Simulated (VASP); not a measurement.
# C (R-3m) in VASP: elastic constants with PBEsol

Aim: the elastic constants of C with PBEsol.

All numbers are computed with VASP 6.6.1; they aren't measurements. Logs are shortened: lines on timing, memory, paths and dates and some standing lists are left out, and cuts for length are marked.

### 1 The cell of the first run

The structure is trigonal, space group R-3m (No. 166). Conventional cell: a = 2.444 Å, b = 2.444 Å, c = 9.023 Å, α = 90.00°, β = 90.00°, γ = 120.00°. Within 1.9 Å of C (site symmetry 3m) lie 3 C at 1.41 Å.

### 2 Elastic constants, PBEsol

Input file INCAR:

```
  PREC = Accurate
  ENCUT = 600
  EDIFF = 1E-8
  ISMEAR = 0
  SIGMA = 0.01
  LREAL = F
  LASPH = T
  NELM = 120
  ALGO = Normal
  ISIF = 3
  LWAVE = F
  LCHARG = F
  GGA = PS
  NBANDS = 11
  IBRION = 6
  NFREE = 2
  POTIM = 0.015
  NSW = 1
  GGA_COMPAT = F
```

Input file KPOINTS:

```
Automatic mesh
0
Gamma
  18 18 18
```

Input file POSCAR:

```
C
1.0
    1.2220792398      0.7055677781      3.0076198633
   -1.2220792398      0.7055677781      3.0076198633
    0.0000000000     -1.4111355561      3.0076198633
C
2
Direct
    0.1664663691      0.1664663691      0.1664663691
    0.8335336309      0.8335336309      0.8335336309
```

Potentials or basis: VASP PAW PBE potentials, release 64 (C).

On the command line:

```console
> cat potpaw_PBE.64/C/POTCAR > POTCAR
> mpirun -np 1 vasp_std > vasp.out
```

OUTCAR:

```text
PREC = Accurate
   ENCUT = 600
   EDIFF = 1E-8
   ISMEAR = 0
   LREAL = F
   LASPH = T
   NELM = 120
   ISIF = 3
   GGA = PS
   IBRION = 6
   NFREE = 2
   POTIM = 0.015
   NSW = 1

 ion  position               nearest neighbor table
   1  0.166  0.166  0.166-   2 1.41   2 1.41   2 1.41
   2  0.834  0.834  0.834-   1 1.41   1 1.41   1 1.41

  LATTYP: Found a trigonal (rhomboedric) cell.
 ALAT       =     3.3222102281
 COS(alpha) =     0.7293708916

  Lattice vectors:

 A1 = (   1.2220792398,   0.7055677781,   3.0076198633)
 A2 = (  -1.2220792398,   0.7055677781,   3.0076198633)
 A3 = (   0.0000000000,  -1.4111355561,   3.0076198633)

Analysis of symmetry for initial positions (statically):
=====================================================================
 Subroutine PRICEL returns:
 Original cell was already a primitive cell.

 Routine SETGRP: Setting up the symmetry group for a
 trigonal (rhombohedral) supercell.

 Subroutine GETGRP returns: Found 12 space group operations
 (whereof 12 operations were pure point group operations)
 out of a pool of 12 trial point group operations.

The static configuration has the point symmetry D_3d.

Analysis of symmetry for dynamics (positions and initial velocities):
=====================================================================
 Subroutine PRICEL returns:
 Original cell was already a primitive cell.

 Routine SETGRP: Setting up the symmetry group for a
 trigonal (rhombohedral) supercell.

 Subroutine GETGRP returns: Found 12 space group operations
 (whereof 12 operations were pure point group operations)
 out of a pool of 12 trial point group operations.

The dynamic configuration has the point symmetry D_3d.

 Subroutine INISYM returns: Found 12 space group operations
 (whereof 12 operations are pure point group operations),
 and found     1 'primitive' translations

----------------------------------------------------------------------------------------

                                     Primitive cell

  volume of cell :      15.5601

  direct lattice vectors                    reciprocal lattice vectors
     1.222079240  0.705567778  3.007619863     0.409138772  0.236216380  0.110829609
    -1.222079240  0.705567778  3.007619863    -0.409138772  0.236216380  0.110829609
     0.000000000 -1.411135556  3.007619863     0.000000000 -0.472432761  0.110829609

  length of vectors
     3.322210228  3.322210228  3.322210228     0.485258607  0.485258607  0.485258607

  position of ions in fractional coordinates (direct lattice)
     0.166466369  0.166466369  0.166466369
     0.833533631  0.833533631  0.833533631

  ion indices of the primitive-cell ions
   primitive index   ion index
                 1           1
                 2           2

----------------------------------------------------------------------------------------

 KPOINTS: Automatic mesh

Automatic generation of k-mesh.
 Grid dimensions read from file:
 generate k-points for:   18   18   18

 Generating k-lattice:

  Cartesian coordinates                     Fractional coordinates (reciprocal lattice)
     0.022729932  0.013123132  0.006157200     0.055555556  0.000000000  0.000000000
[... 116 lines left out ...]
  Total        0.8386770      0.8386770      0.7427589      0.0000000      0.0000000     -0.0000000
  in kB       86.3561007     86.3561007     76.4796986      0.0000000      0.0000000     -0.0000000
  external PRESSURE =      83.0639667 kB  Pullay stress =       0.0000000 kB
[... 89 lines left out ...]
  FREE ENERGIE OF THE ION-ELECTRON SYSTEM (eV)
  ---------------------------------------------------
  free  energy   TOTEN  =       -19.2117765286 eV

  energy  without entropy=      -19.2117765286  energy(sigma->0) =      -19.21177653

[... ionic steps 4 to 14 ...]

--------------------------------------- Ionic step       15  -------------------------------------------

 number of electron       8.0000000 magnetization

------------------------ aborting loop because EDIFF is reached ----------------------------------------
[... 67 lines left out ...]
--------------------------------------- Ionic step       17  -------------------------------------------

 number of electron       8.0000000 magnetization

 Free energy of the ion-electron system (eV)
  ---------------------------------------------------
  ext. energy  EPLUGINS =         0.00000000
  ---------------------------------------------------
  free energy    TOTEN  =       -19.23686278 eV

  energy without entropy =      -19.23686278  energy(sigma->0) =      -19.23686278

 E-fermi :   5.7458     XC(G=0): -11.3558

 val. band max:        5.6657605482   @ k =  -0.2222   0.3889   0.0556
 cond. band min:       6.1862068722   @ k =  -0.2222   0.3889   0.0556
 fundamental gap:      0.5204463240
 Fermi energy:         5.7458004716

 k-point     1 :       0.0000    0.0000    0.0000
  band No.  band energies     occupation
      1     -14.2132      2.00000
      2      -0.1660      2.00000
      3       2.8757      2.00000
      4       2.8757      2.00000
      5      10.8780      0.00000
      6      14.3472      0.00000
      7      14.3472      0.00000
      8      17.3396      0.00000
      9      19.2623      0.00000
     10      28.7306      0.00000
     11      33.1386      0.00000
[... 309 lines left out ...]
 k-point    24 :      -0.2222    0.0556   -0.0000
  band No.  band energies     occupation
      1     -12.6232      2.00000
      2      -1.5823      2.00000
      3       0.5979      2.00000
      4       1.4164      2.00000
      5      12.4497      0.00000
      6      13.2272      0.00000
      7      14.7118      0.00000
      8      19.1024      0.00000
      9      21.9075      0.00000
     10      24.9663      0.00000
     11      28.7144      0.00000

 [... further k-points ...]

------------------------ aborting loop because EDIFF is reached ----------------------------------------

  FORCE on cell =-STRESS in cart. coord.  units (eV):
  Direction    XX          YY          ZZ          XY          YZ          ZX
  --------------------------------------------------------------------------------------
  -------------------------------------------------------------------------------------
  Total        0.8409680      0.8409680      0.7273132      0.0000000      0.0000000     -0.0000000
  in kB       86.5919997     86.5919997     74.8892958      0.0000000      0.0000000     -0.0000000
  external PRESSURE =      82.6910984 kB  Pullay stress =       0.0000000 kB
[... 17 lines left out ...]
  FREE ENERGIE OF THE ION-ELECTRON SYSTEM (eV)
  ---------------------------------------------------
  free  energy   TOTEN  =       -19.2368627792 eV

  energy  without entropy=      -19.2368627792  energy(sigma->0) =      -19.23686278

 INTERNAL STRAIN TENSORS FROM STRAINED CELLS
 ============================================

 INTERNAL STRAIN TENSOR FOR ION    1 for displacements in x,y,z  (eV/Angst):
          X           Y           Z          XY          YZ          ZX
  --------------------------------------------------------------------------------
  x     0.00000     0.00000     0.00000    14.61856     0.00000     0.09317
  y    14.66527   -14.72575     0.00000     0.00032     0.09463    -0.00155
  z    -0.19035    -0.18864     0.74283     0.00001    -0.00197     0.00010

 INTERNAL STRAIN TENSORS FROM DISPLACED ATOMS
 ============================================

 INTERNAL STRAIN TENSOR FOR ION    1 for displacements in x,y,z  (eV/Angst):
          X           Y           Z          XY          YZ          ZX
  --------------------------------------------------------------------------------
  x     0.00000    -0.00000    -0.00000    14.63864    -0.00000     0.09537
  y    14.63864   -14.63864     0.00000     0.00000     0.09537    -0.00000
  z    -0.18803    -0.18803     0.73747     0.00000     0.00000     0.00000

 INTERNAL STRAIN TENSOR FOR ION    2 for displacements in x,y,z  (eV/Angst):
          X           Y           Z          XY          YZ          ZX
  --------------------------------------------------------------------------------
  x    -0.00000     0.00000     0.00000   -14.63864     0.00000    -0.09537
  y   -14.63864    14.63864    -0.00000    -0.00000    -0.09537     0.00000
  z     0.18803     0.18803    -0.73747     0.00000    -0.00000     0.00000

 Eigenvectors and eigenvalues of the dynamical matrix
 ----------------------------------------------------

   1 f  =   48.532597 THz   304.939303 2PiTHz 1618.873197 cm-1   200.714605 meV
             X         Y         Z           dx          dy          dz
      0.000000  0.000000  1.502003    -0.707107   -0.000030   -0.000000
      0.000000  0.000000  7.520857     0.707107    0.000030    0.000000
[... 11 lines left out ...]
   4 f  =    0.000001 THz     0.000005 2PiTHz    0.000026 cm-1     0.000003 meV
             X         Y         Z           dx          dy          dz
      0.000000  0.000000  1.502003    -0.000000    0.495185    0.504770
      0.000000  0.000000  7.520857    -0.000000    0.495185    0.504770

   5 f/i=    0.000000 THz     0.000002 2PiTHz    0.000010 cm-1     0.000001 meV
             X         Y         Z           dx          dy          dz
      0.000000  0.000000  1.502003    -0.000000    0.504770   -0.495185
      0.000000  0.000000  7.520857    -0.000000    0.504770   -0.495185

   6 f/i=    0.000001 THz     0.000004 2PiTHz    0.000023 cm-1     0.000003 meV
             X         Y         Z           dx          dy          dz
      0.000000  0.000000  1.502003     0.707107    0.000000   -0.000000
      0.000000  0.000000  7.520857     0.707107    0.000000   -0.000000

--------------------------------------------------------------------------------------------------------

 ELASTIC MODULI CONTR FROM IONIC RELAXATION (kBar)
 Direction    XX          YY          ZZ          XY          YZ          ZX
 --------------------------------------------------------------------------------
 XX        -381.4552    381.0009      0.8907     -0.0000     -2.4838     -0.0000
 YY         381.0009   -381.4552      0.8907      0.0000      2.4838      0.0000
 ZZ           0.8907      0.8907     -3.4936      0.0000     -0.0000      0.0000
 XY          -0.0000      0.0000      0.0000   -381.2280     -0.0000     -2.4838
 YZ          -2.4838      2.4838     -0.0000     -0.0000     -0.0162     -0.0000
 ZX          -0.0000      0.0000      0.0000     -2.4838     -0.0000     -0.0162
 --------------------------------------------------------------------------------

 TOTAL ELASTIC MODULI (kBar)
 Direction    XX          YY          ZZ          XY          YZ          ZX
 --------------------------------------------------------------------------------
 XX       12223.4147   2370.0959    -77.6383     -0.0000     40.5138     -0.0000
 YY        2370.0959  12223.4147    -77.6383      0.0000    -40.5138      0.0000
 ZZ         -77.6383    -77.6383    913.3798     -0.0000      0.0000      0.0000
 XY          -0.0000      0.0000     -0.0000   4926.6594     -0.0000     40.5138
 YZ          40.5138    -40.5138      0.0000     -0.0000    119.2805     -0.0000
 ZX          -0.0000      0.0000      0.0000     40.5138     -0.0000    119.2807
 --------------------------------------------------------------------------------
```

Wall time 46 min (1 thread of Intel Xeon Platinum 8488C (Sapphire Rapids), shared host); peak memory 1.1 GiB.

Results:

```yaml
Voigt_bulk_modulus: 339 GPa
Highest_phonon_frequency_at_Γ: 1619 cm⁻¹
```

Phonon frequencies in cm⁻¹ (negative: imaginary):
| q point | frequencies |
| --- | --- |
| (0.000, 0.000, 0.000) | 0 0 0 852 1619 1619 |

Elastic tensor in Voigt notation (GPa, in the Cartesian axes of the cell as first typed):
```
1231  246    0    4    0    0
 246 1231    0   -4    0    0
   0    0   99    0    0    0
   4   -4    0   12    0    0
   0    0    0    0   12    4
   0    0    0    0    4  493
```

Clamped-ion elastic tensor (GPa):
```
1269  208    0    4    0    0
 208 1269    0   -4    0    0
   0    0   99    0    0    0
   4   -4    0   12    0    0
   0    0    0    0   12    4
   0    0    0    0    4  531
```

Pressure term: the pressures along x, y and z are 8.6, 8.6 and 7.6 GPa, from the first "in kB" line of OUTCAR. VASP's IBRION = 6 tables leave the pressure out of the nine constants of the upper-left block (C11, C12, …, C33). This is a convention, and it matters only for a stressed cell: the moduli and the test of stability need the slopes of stress against strain, which include it. So each of those nine had the mean of the pressures along its two axes added, and the others, such as C44, are unchanged. For a stress that isn't hydrostatic this is approximate, and the constants may still be off by about 0.99 GPa. That makes C11 1231 GPa in place of 1222, and the Voigt bulk modulus 339 GPa in place of 331. The table in the OUTCAR excerpt is as VASP printed it.

Caveat: the cell is under stress, which shifts elastic constants; this functional lacks dispersion, which binds layers or chains, so the pressure and a relaxed spacing across them are unreliable; the PAW data sets were made with another functional, which shifts forces and pressure a little.
